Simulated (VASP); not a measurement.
# SnO2 (Pnnm) in VASP: a series of runs

The runs below take SnO2 through single point, with PBE.

Program: VASP 6.6.1. These are calculated values, not measurements. Logs are shortened: lines on timing, memory, paths and dates and some standing lists are left out, and cuts for length are marked.

## (1) The cell of the first run

Symmetry: Pnnm, No. 58, orthorhombic system. Conventional cell: a = 4.654 Å, b = 4.654 Å, c = 3.206 Å, α = 90.00°, β = 90.00°, γ = 90.00°. Sn (site symmetry 2/m) has 6 O at 2.02 to 2.05 Å within 2.7 Å. O (site symmetry m) has 3 Sn at 2.02 to 2.05 Å and 1 O at 2.56 Å within 2.7 Å.

## (2) Single point, PBE (11.57 Å³/atom)

INCAR

```
SYSTEM = SnO2
PREC = Accurate ; ENCUT = 520
EDIFF = 1E-6 ; ISMEAR = 0
SIGMA = 0.05 ; LREAL = .FALSE.
LASPH = .TRUE. ; NELM = 80
ALGO = Normal ; ISIF = 2
LWAVE = .FALSE. ; LCHARG = .FALSE.
GGA = PE ; NBANDS = 35
```

KPOINTS

```
regular mesh
0
G
  6 6 10
  0 0 0
```

POSCAR

```
SnO2
1.0
    4.6539506016      0.0000000000      0.0000000000
    0.0000000000      4.6539637735      0.0000000000
    0.0000000000      0.0000000000      3.2056411744
Sn O
2 4
Direct
    0.5000000000      0.5000000000      0.5000000000
    0.0000000000      0.0000000000      0.0000000000
    0.2901726171      0.3215813766      0.0000000000
    0.7901726171      0.1784186234      0.5000000000
    0.2098273829      0.8215813766      0.5000000000
    0.7098273829      0.6784186234      0.0000000000
```

Potentials or basis: VASP PAW PBE potentials, release 64 (Sn_d, O).

Command:

```console
> cat potpaw_PBE.64/Sn_d/POTCAR potpaw_PBE.64/O/POTCAR > POTCAR
> mpirun -np 1 vasp_std > vasp.out
```

OUTCAR:

```text
SYSTEM = SnO2
   PREC = Accurate
   ENCUT = 520
   EDIFF = 1E-6
   ISMEAR = 0
   LREAL = .FALSE.
   LASPH = .TRUE.
   NELM = 80
   ISIF = 2
   GGA = PE

 ion  position               nearest neighbor table
   1  0.500  0.500  0.500-   4 2.02   5 2.02   3 2.05   6 2.05   3 2.05   6 2.05   2 3.66   2 3.66
                             2 3.66   2 3.66   2 3.66   2 3.66   2 3.66   2 3.66
   2  0.000  0.000  0.000-   3 2.02   6 2.02   5 2.05   4 2.05   4 2.05   5 2.05   1 3.66   1 3.66
                             1 3.66   1 3.66   1 3.66   1 3.66   1 3.66   1 3.66
   3  0.290  0.322  0.000-   2 2.02   1 2.05   1 2.05
   4  0.790  0.178  0.500-   1 2.02   2 2.05   2 2.05
   5  0.210  0.822  0.500-   1 2.02   2 2.05   2 2.05
   6  0.710  0.678  0.000-   2 2.02   1 2.05   1 2.05

  LATTYP: Found a simple tetragonal cell.
 ALAT       =     4.6539506016
 C/A-ratio  =     0.6888000000

  Lattice vectors:

 A1 = (   4.6539506016,   0.0000000000,   0.0000000000)
 A2 = (   0.0000000000,   4.6539637735,   0.0000000000)
 A3 = (   0.0000000000,   0.0000000000,   3.2056411744)

Analysis of symmetry for initial positions (statically):
=====================================================================
 Subroutine PRICEL returns:
 Original cell was already a primitive cell.

 Routine SETGRP: Setting up the symmetry group for a
 simple tetragonal supercell.

 Subroutine GETGRP returns: Found  8 space group operations
 (whereof  4 operations were pure point group operations)
 out of a pool of 16 trial point group operations.

The static configuration has the point symmetry C_2h.
 The point group associated with its full space group is D_2h.

Analysis of symmetry for dynamics (positions and initial velocities):
=====================================================================
 Subroutine PRICEL returns:
 Original cell was already a primitive cell.

 Routine SETGRP: Setting up the symmetry group for a
 simple tetragonal supercell.

 Subroutine GETGRP returns: Found  8 space group operations
 (whereof  4 operations were pure point group operations)
 out of a pool of 16 trial point group operations.

The dynamic configuration has the point symmetry C_2h.
 The point group associated with its full space group is D_2h.

 Subroutine INISYM returns: Found  8 space group operations
 (whereof  4 operations are pure point group operations),
 and found     1 'primitive' translations

[... 104 lines left out ...]
   EDIFFG = 0.1E-04   stopping-criterion for IOM
   NSW    =      0    number of steps for IOM
   IBRION =     -1    ionic relax: 0-MD 1-quasi-New 2-CG
   NFREE  =      0    steps in history (QN), initial steepest desc. (CG)
   ISIF   =      2    stress and relaxation
   ISYM   =      2    0-nonsym 1-usesym 2-fastsym
   POTIM  = 0.5000    time-step for ionic-motion
   TEBEG  =    0.0;   TEEND  =   0.0 temperature during run
   PSTRESS=    0.0 pullay stress
   NELECT =      52.0000    total number of electrons
   NUPDOWN=      -1.0000    fix difference up-down
   EMIN   =  10.00;   EMAX   =-10.00  energy-range for DOS
   EFERMI =   0.00;   METHOD = LEGACY
   ISMEAR =     0;   SIGMA  =   0.05  broadening in eV -4-tet -1-fermi 0-gaus
   EFERMI_NEDOS =   21; number of points for ismear=-14 and -15
   IALGO  =     38    algorithm
   IMIX   =      4    mixing-type and parameters
     AMIX     =   0.40;   BMIX     =  1.00
     AMIX_MAG =   1.60;   BMIX_MAG =  1.00
  volume/ion in A,a.u.               =      11.57        78.09
  Fermi-wavevector in a.u.,A,eV,Ry     =   1.486698  2.809452 30.072557  2.210271
  Thomas-Fermi vector in A             =   2.599952
   LORBIT       =      0    0 simple, 1 ext, 2 COOP (PROOUT), +10 PAW based schemes
   GGA     = PE    functional components
   LHFCALC =     F    Hartree Fock is set to
   AEXX    =    0.0000 exact exchange contribution
   IVDW    =     0    specifies the selected vdW correction
   LEPSILON=     F    determine dielectric tensor
   LRPA    =     F    only Hartree local field effects (RPA)
 non-spin polarized calculation
 Gauss-broadening in eV      SIGMA  =   0.05
  energy-cutoff  :      520.00
  volume of cell :       69.43
 maximum number of plane-waves:      1892
 NGX is ok and might be reduce to    36

 number of electron      51.9999993 magnetization

 Free energy of the ion-electron system (eV)
  ---------------------------------------------------
  ext. energy  EPLUGINS =         0.00000000
  ---------------------------------------------------
  free energy    TOTEN  =       -36.97875361 eV

  energy without entropy =      -36.97875361  energy(sigma->0) =      -36.97875361

 E-fermi :   6.6677     XC(G=0): -11.4353

 val. band max:        6.4405136852   @ k =   0.0000   0.0000   0.0000
 cond. band min:       8.0325786420   @ k =   0.0000   0.0000   0.0000
 fundamental gap:      1.5920649568
 Fermi energy:         6.6677353948

 k-point     1 :       0.0000    0.0000    0.0000
  band No.  band energies     occupation
      1     -14.6350      2.00000
      2     -13.7336      2.00000
      3     -13.4841      2.00000
      4     -13.4608      2.00000
      5     -13.4538      2.00000
      6     -13.4476      2.00000
[... 901 lines left out ...]
     34      18.9564      0.00000
     35      19.4469      0.00000

 [... further k-points ...]

------------------------ aborting loop because EDIFF is reached ----------------------------------------

  FORCE on cell =-STRESS in cart. coord.  units (eV):
  Direction    XX          YY          ZZ          XY          YZ          ZX
  --------------------------------------------------------------------------------------
  -------------------------------------------------------------------------------------
  Total        7.4472111      7.9649673      7.1095407      0.0000000      0.0000000      0.0000000
  in kB      171.8480363    183.7955127    164.0561249      0.0000000      0.0000000      0.0000000
  external PRESSURE =     173.2332247 kB  Pullay stress =       0.0000000 kB

 VOLUME and BASIS-vectors are now :
 -----------------------------------------------------------------------------
  energy-cutoff  :      520.00
  volume of cell :       69.43
      direct lattice vectors                 reciprocal lattice vectors
     4.653950602  0.000000000  0.000000000     0.214871211  0.000000000  0.000000000
     0.000000000  4.653963774  0.000000000     0.000000000  0.214870602  0.000000000
     0.000000000  0.000000000  3.205641174     0.000000000  0.000000000  0.311950074

 POSITION                                       TOTAL-FORCE (eV/Angst)
 -----------------------------------------------------------------------------------
      2.32698      2.32698      1.60282         0.000000     -0.000000      0.000000
      0.00000      0.00000      0.00000         0.000000     -0.000000      0.000000
      1.35045      1.49663      0.00000        -0.015057     -0.005356      0.000000
      3.67742      0.83035      1.60282        -0.015057      0.005356      0.000000
      0.97653      3.82361      1.60282         0.015057     -0.005356     -0.000000
      3.30350      3.15734      0.00000         0.015057      0.005356     -0.000000
 -----------------------------------------------------------------------------------
    total drift:                               -0.000000      0.000000     -0.000000

  FREE ENERGIE OF THE ION-ELECTRON SYSTEM (eV)
  ---------------------------------------------------
  free  energy   TOTEN  =       -36.9787536075 eV

  energy  without entropy=      -36.9787536075  energy(sigma->0) =      -36.97875361
```

OSZICAR:

```text
N       E                     dE             d eps       ncg     rms          rms(c)
DAV:   1     0.644837572555E+03    0.64484E+03   -0.25582E+04  7459   0.236E+03
DAV:   2     0.568506362407E+02   -0.58799E+03   -0.55350E+03  7248   0.615E+02
DAV:   3    -0.384763040111E+02   -0.95327E+02   -0.93551E+02  7344   0.208E+02
DAV:   4    -0.431925639730E+02   -0.47163E+01   -0.46864E+01  8521   0.501E+01
DAV:   5    -0.433143653569E+02   -0.12180E+00   -0.12164E+00  8580   0.839E+00    0.164E+01
DAV:   6    -0.368834710672E+02    0.64309E+01   -0.17545E+01 10782   0.640E+01    0.639E+00
DAV:   7    -0.370071600208E+02   -0.12369E+00   -0.21166E+00  7774   0.814E+00    0.327E+00
DAV:   8    -0.369850955764E+02    0.22064E-01   -0.16365E-01  9623   0.458E+00    0.766E-01
DAV:   9    -0.369780027981E+02    0.70928E-02   -0.36001E-02 10914   0.321E+00    0.135E-01
DAV:  10    -0.369786164639E+02   -0.61367E-03   -0.40163E-03  7806   0.460E-01    0.666E-02
DAV:  11    -0.369787558222E+02   -0.13936E-03   -0.24552E-04  8946   0.117E-01    0.138E-02
DAV:  12    -0.369787542376E+02    0.15846E-05   -0.14811E-05  9067   0.339E-02    0.641E-03
DAV:  13    -0.369787536075E+02    0.63006E-06   -0.26217E-06  6828   0.389E-02
   1 F= -.36978754E+02 E0= -.36978754E+02  d E =-.841583E-13
```

It took 4.1 min on 1 thread of Oxide Virtual Turin-like, shared host; peak memory 0.26 GiB.

What came out:

```
Free energy            : -36.9788 eV
Pressure               : 17.3 GPa
Largest force          : 0.016 eV/Å
Band gap on the k mesh : 1.59 eV
```

Forces on the atoms (eV/Å):
```
Sn   0.000  0.000  0.000
Sn   0.000  0.000  0.000
O   -0.015 -0.005  0.000
O   -0.015  0.005  0.000
O    0.015 -0.005  0.000
O    0.015  0.005  0.000
```

Levels at points of the mesh, in eV from the valence-band top:
| k point | band 22 | band 23 | band 24 | band 25 | band 26 | band 27 | band 28 | band 29 | band 30 | band 31 |
| --- | --- | --- | --- | --- | --- | --- | --- | --- | --- | --- |
| (0.00, 0.00, 0.00) | -1.24 | -1.14 | -0.71 | -0.66 | 0.00 | 1.59 | 6.28 | 6.38 | 6.45 | 10.59 |
| (0.50, 0.00, 0.00) | -1.80 | -1.15 | -1.15 | -0.46 | -0.46 | 4.68 | 4.68 | 6.90 | 6.90 | 11.59 |
| (0.00, 0.50, 0.00) | -2.05 | -1.15 | -1.15 | -0.62 | -0.62 | 4.87 | 4.87 | 7.45 | 7.45 | 11.38 |
| (0.50, 0.50, 0.00) | -2.02 | -1.29 | -1.29 | -0.78 | -0.78 | 5.18 | 5.18 | 7.68 | 7.68 | 11.49 |
| (0.00, 0.00, 0.50) | -2.60 | -1.68 | -1.68 | -1.16 | -1.16 | 6.54 | 6.54 | 10.07 | 10.07 | 10.68 |
| (0.50, 0.00, 0.50) | -1.86 | -0.97 | -0.97 | -0.64 | -0.64 | 6.90 | 6.90 | 8.59 | 8.59 | 10.85 |
| (0.00, 0.50, 0.50) | -1.51 | -1.16 | -1.16 | -0.49 | -0.49 | 6.81 | 6.81 | 8.36 | 8.36 | 11.49 |
| (0.50, 0.50, 0.50) | -2.22 | -0.90 | -0.90 | -0.73 | -0.73 | 5.22 | 5.22 | 9.16 | 9.16 | 11.19 |

Caveat: the cell stands under pressure; spin-orbit coupling is left out, which moves the levels of the heavy elements.

[end of part 1 of 2]
